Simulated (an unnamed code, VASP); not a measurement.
One calculation of SiC, two programs

```xyz
2
Lattice="0.0035 2.1967 2.1719 2.1967 0.0035 2.1719 2.2002 2.2002 0.0000" Properties=species:S:1:pos:R:3 pbc="T T T"
Si    0.0000    0.0000    0.0027
C     1.1001    1.1001    1.0832
```

Change from the starting cell: strained cell.

Alike in both runs: task relaxation of the atoms; functional PBEsol; k mesh 10 × 10 × 10; occupations gaussian, width 0.02 eV; no spin polarisation.

|  | VASP | unnamed code |
| --- | --- | --- |
| version | VASP 6.6.1 | unnamed code |
| potentials or method | VASP PAW PBE potentials, release 64 (Si, C) | scalar-relativistic, plane waves, PAW |
| plane-wave cutoff (eV) | 520 | 600 |
| valence electrons in the cell | 8 | 8 |

```csv
,VASP,unnamed code,unnamed code less VASP
"gap on the k mesh at the Fermi level, each at its own relaxed structure (eV)",1.13,1.14,+0.010
```

VASP's potentials were made for PBE, not for PBEsol. The unnamed code's warnings: stress scf threshold loose.

Time and hardware:

- unnamed code: 3.9 s of wall time on 4 threads of an Intel Xeon Platinum 8375C (Ice Lake), started by `dft run input.yaml --threads 4 --pin off --max-ram 8192MiB --backend cpu --events-out ev --progress --plain --runs-dir out`.

Each run was timed once on a shared host, so it is rough. The unnamed code's time covers its whole relaxation, of 4 steps. The unnamed code was a development build.
